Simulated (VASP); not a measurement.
# InSb (Pmm2) in VASP: relaxation of cell and atoms with PBE

Aim: the relaxation of cell and atoms of InSb with PBE.

Everything below comes from runs of VASP 6.6.1. Logs are shortened: lines on timing, memory, paths and dates and some standing lists are left out, and cuts for length are marked.

### 1 The cell of the first run

It takes space group Pmm2 (No. 25, orthorhombic). The conventional cell has a = 3.041 Å, b = 6.147 Å, c = 3.139 Å, α = 90.00°, β = 90.00°, γ = 90.00°. Within 4.0 Å of In (site symmetry mm2) lie 4 In at 3.04 to 3.14 Å and 4 Sb at 3.18 to 3.86 Å. Within 4.0 Å of Sb (site symmetry mm2) lie 4 Sb at 3.04 to 3.14 Å and 4 In at 3.18 to 3.86 Å.

### 2 Relaxation of cell and atoms, PBE

File INCAR:

```
SYSTEM = InSb
PREC = Accurate ; ENCUT = 600
EDIFF = 1E-7 ; ISMEAR = 0
SIGMA = 0.1 ; LREAL = .False.
LASPH = .True. ; NELM = 100
ALGO = Normal ; ISIF = 3
LWAVE = .False. ; LCHARG = .False.
GGA = PE ; IBRION = 2
NSW = 100 ; EDIFFG = -0.005
```

File KPOINTS:

```
regular mesh
0
Gamma
  14 8 14
  0 0 0
```

File POSCAR:

```
InSb
1.0
    3.0414630000      0.0000000000      0.0000000000
    0.0000000000      6.1468500000      0.0000000000
    0.0000000000      0.0000000000      3.1394170000
In Sb
1 1
Direct
    0.0000000000      0.0000000000      0.9975230000
    0.0000000000      0.5000000000      0.2524770000
```

Potentials or basis: VASP PAW PBE potentials, release 64 (In_d, Sb).

Started as:

```bash
> cat potpaw_PBE.64/In_d/POTCAR potpaw_PBE.64/Sb/POTCAR > POTCAR
> mpirun -np 1 vasp_std > vasp.out
```

OUTCAR:

```text
SYSTEM = InSb
   PREC = Accurate
   ENCUT = 600
   EDIFF = 1E-7
   ISMEAR = 0
   LREAL = .False.
   LASPH = .True.
   NELM = 100
   ISIF = 3
   GGA = PE
   IBRION = 2
   NSW = 100
   EDIFFG = -0.005

 ion  position               nearest neighbor table
   1  0.000  0.000  0.998-   2 3.18   2 3.18   2 3.86   2 3.86
   2  0.000  0.500  0.252-   1 3.18   1 3.18   1 3.86   1 3.86

  LATTYP: Found a simple orthorhombic cell.
 ALAT       =     3.0414630000
 B/A-ratio  =     1.0322062113
 C/A-ratio  =     2.0210175169

  Lattice vectors:

 A1 = (  -3.0414630000,   0.0000000000,   0.0000000000)
 A2 = (   0.0000000000,   0.0000000000,   3.1394170000)
 A3 = (   0.0000000000,   6.1468500000,   0.0000000000)

Analysis of symmetry for initial positions (statically):
=====================================================================
 Subroutine PRICEL returns:
 Original cell was already a primitive cell.

 Routine SETGRP: Setting up the symmetry group for a
 simple orthorhombic supercell.

 Subroutine GETGRP returns: Found  4 space group operations
 (whereof  4 operations were pure point group operations)
 out of a pool of  8 trial point group operations.

The static configuration has the point symmetry C_2v.

Analysis of symmetry for dynamics (positions and initial velocities):
=====================================================================
 Subroutine PRICEL returns:
 Original cell was already a primitive cell.

 Routine SETGRP: Setting up the symmetry group for a
 simple orthorhombic supercell.

 Subroutine GETGRP returns: Found  4 space group operations
 (whereof  4 operations were pure point group operations)
 out of a pool of  8 trial point group operations.

The dynamic configuration has the point symmetry C_2v.

 Subroutine INISYM returns: Found  4 space group operations
 (whereof  4 operations are pure point group operations),
 and found     1 'primitive' translations

----------------------------------------------------------------------------------------

                                     Primitive cell

  volume of cell :      58.6927

  direct lattice vectors                    reciprocal lattice vectors
     3.041463000  0.000000000  0.000000000     0.328789139  0.000000000  0.000000000
     0.000000000  6.146850000  0.000000000     0.000000000  0.162684952  0.000000000
[... 105 lines left out ...]
     AMIX_MAG =   1.60;   BMIX_MAG =  1.00
  volume/ion in A,a.u.               =      29.35       198.04
  Fermi-wavevector in a.u.,A,eV,Ry     =   1.104005  2.086266 16.583141  1.218827
  Thomas-Fermi vector in A             =   2.240471
   LORBIT       =      0    0 simple, 1 ext, 2 COOP (PROOUT), +10 PAW based schemes
   GGA     = PE    functional components
   LHFCALC =     F    Hartree Fock is set to
   AEXX    =    0.0000 exact exchange contribution
   IVDW    =     0    specifies the selected vdW correction
   LEPSILON=     F    determine dielectric tensor
   LRPA    =     F    only Hartree local field effects (RPA)
 conjugate gradient relaxation of ions
 non-spin polarized calculation
 Gauss-broadening in eV      SIGMA  =   0.10
  energy-cutoff  :      600.00
  volume of cell :       58.69
 maximum number of plane-waves:      1988
   NGX = 13   NGY = 25   NGZ = 13

--------------------------------------- Ionic step        1  -------------------------------------------

 number of electron      18.0000001 magnetization

 Free energy of the ion-electron system (eV)
  ---------------------------------------------------
  ext. energy  EPLUGINS =         0.00000000
  ---------------------------------------------------
  free energy    TOTEN  =        -6.56160152 eV

  energy without entropy =       -6.55521073  energy(sigma->0) =       -6.55840613

------------------------ aborting loop because EDIFF is reached ----------------------------------------

  FORCE on cell =-STRESS in cart. coord.  units (eV):
  Direction    XX          YY          ZZ          XY          YZ          ZX
  --------------------------------------------------------------------------------------
  -------------------------------------------------------------------------------------
  Total        0.1475254     -0.0607106      0.1074316      0.0000000      0.0000000      0.0000000
  in kB        4.0271068     -1.6572609      2.9326376      0.0000000      0.0000000      0.0000000
  external PRESSURE =       1.7674945 kB  Pullay stress =       0.0000000 kB
[... 167 lines left out ...]
--------------------------------------- Ionic step        6  -------------------------------------------

 number of electron      17.9999998 magnetization

 Free energy of the ion-electron system (eV)
  ---------------------------------------------------
  ext. energy  EPLUGINS =         0.00000000
  ---------------------------------------------------
  free energy    TOTEN  =        -6.56217432 eV

  energy without entropy =       -6.55534327  energy(sigma->0) =       -6.55875879

 E-fermi :   6.6613     XC(G=0):  -9.6746

 val. band max:        6.6575896260   @ k =   0.5000   0.1250   0.3571
 cond. band min:       6.6726445897   @ k =   0.4286   0.0000   0.2143
 fundamental gap:      0.0150549637
 Fermi energy:         6.6612719095

 k-point     1 :       0.0000    0.0000    0.0000
  band No.  band energies     occupation
      1      -8.2205      2.00000
      2      -8.0047      2.00000
      3      -7.7022      2.00000
      4      -7.6611      2.00000
      5      -7.5910      2.00000
      6      -4.8310      2.00000
      7      -0.0274      2.00000
      8       2.2081      2.00000
      9      10.4263      0.00000
     10      11.1476      0.00000
     11      12.0673      0.00000
     12      13.2968      0.00000
     13      14.8683      0.00000
[... 354 lines left out ...]
  band No.  band energies     occupation
      1      -8.0212      2.00000
      2      -7.9099      2.00000
      3      -7.7871      2.00000
      4      -7.6796      2.00000
      5      -7.5990      2.00000
      6      -2.0333      2.00000
      7       1.8282      2.00000
      8       2.5387      2.00000
      9       4.7628      2.00000
     10       6.3969      1.99981
     11      10.7237      0.00000
     12      12.4359      0.00000
     13      12.7762      0.00000

 [... further k-points ...]

------------------------ aborting loop because EDIFF is reached ----------------------------------------

  FORCE on cell =-STRESS in cart. coord.  units (eV):
  Direction    XX          YY          ZZ          XY          YZ          ZX
  --------------------------------------------------------------------------------------
  -------------------------------------------------------------------------------------
  Total        0.0051085      0.0059013     -0.0089183      0.0000000      0.0000000      0.0000000
  in kB        0.1390602      0.1606405     -0.2427678      0.0000000      0.0000000      0.0000000
  external PRESSURE =       0.0189776 kB  Pullay stress =       0.0000000 kB
[... 17 lines left out ...]
  FREE ENERGIE OF THE ION-ELECTRON SYSTEM (eV)
  ---------------------------------------------------
  free  energy   TOTEN  =        -6.5621743153 eV

  energy  without entropy=       -6.5553432705  energy(sigma->0) =       -6.55875879

 reached required accuracy - stopping structural energy minimisation
```

OSZICAR:

```text
N       E                     dE             d eps       ncg     rms          rms(c)
DAV:   1     0.113211555789E+03    0.11321E+03   -0.88883E+03  8330   0.159E+03
DAV:   2     0.978200767432E+00   -0.11223E+03   -0.10996E+03  8745   0.336E+02
[... 47 lines left out ...]
DAV:   1    -0.656218278364E+01   -0.90846E-05   -0.26008E-04 10280   0.243E-01    0.160E-02
DAV:   2    -0.656217560624E+01    0.71774E-05   -0.14986E-05 10420   0.695E-02    0.729E-03
DAV:   3    -0.656217398497E+01    0.16213E-05   -0.38676E-06 10411   0.338E-02    0.220E-03
DAV:   4    -0.656217412944E+01   -0.14446E-06   -0.20067E-07  6921   0.461E-03    0.143E-03
DAV:   5    -0.656217429126E+01   -0.16182E-06   -0.61038E-08  4635   0.283E-03    0.496E-04
DAV:   6    -0.656217431525E+01   -0.23992E-07   -0.15114E-08  4280   0.137E-03
   6 F= -.65621743E+01 E0= -.65587588E+01  d E =-.879394E-04
```

Run time: 11 min. Hardware: 1 thread of Intel Xeon 6975P-C, shared host; peak memory 0.47 GiB.

What came out:

- Free energy: -6.5622 eV
- Relaxed volume: 29.43 Å³/atom
- Relaxed cell: a = 3.055 Å, b = 6.122 Å, c = 3.147 Å, α = 90.00°, β = 90.00°, γ = 90.00°
- Space group after relaxing (to 0.05 Å): Pmm2 (No. 25)
- Energy gained by relaxing: 0.3 meV/atom
- Ionic steps: 6
- Pressure after relaxing: 0.0 GPa
- Largest force after relaxing: 0.005 eV/Å
- Band gap on the k mesh: zero (band 9 reaches 10.43 eV, above the bottom of band 10 at 5.07 eV)

Forces on the atoms (eV/Å):
```
In   0.000  0.000  0.005
Sb   0.000  0.000 -0.005
```

Step by step:
| step | energy change (eV) | largest force (eV/Å) | pressure (GPa) | volume (Å³) |
| --- | --- | --- | --- | --- |
| 1 | 0.0000 | 0.0097 | 0.18 | 58.69 |
| 2 | -0.0005 | 0.0076 | -0.06 | 58.97 |
| 3 | -0.0005 | 0.0073 | -0.09 | 59.01 |
| 4 | -0.0006 | 0.0055 | -0.02 | 58.90 |
| 5 | -0.0006 | 0.0049 | -0.01 | 58.87 |
| 6 | -0.0006 | 0.0047 | 0.00 | 58.86 |

Final structure:
```yaml
crystal:
  lattice:
    - [3.05536, 0.00000, 0.00000]
    - [0.00000, 6.12168, 0.00000]
    - [0.00000, 0.00000, 3.14680]
  atoms:
    - { symbol: In, position: [0.00000, 0.00000, 0.99789] }
    - { symbol: Sb, position: [0.00000, 0.50000, 0.25211] }
```

Caveat: spin-orbit coupling is left out, which moves the levels of the heavy elements.
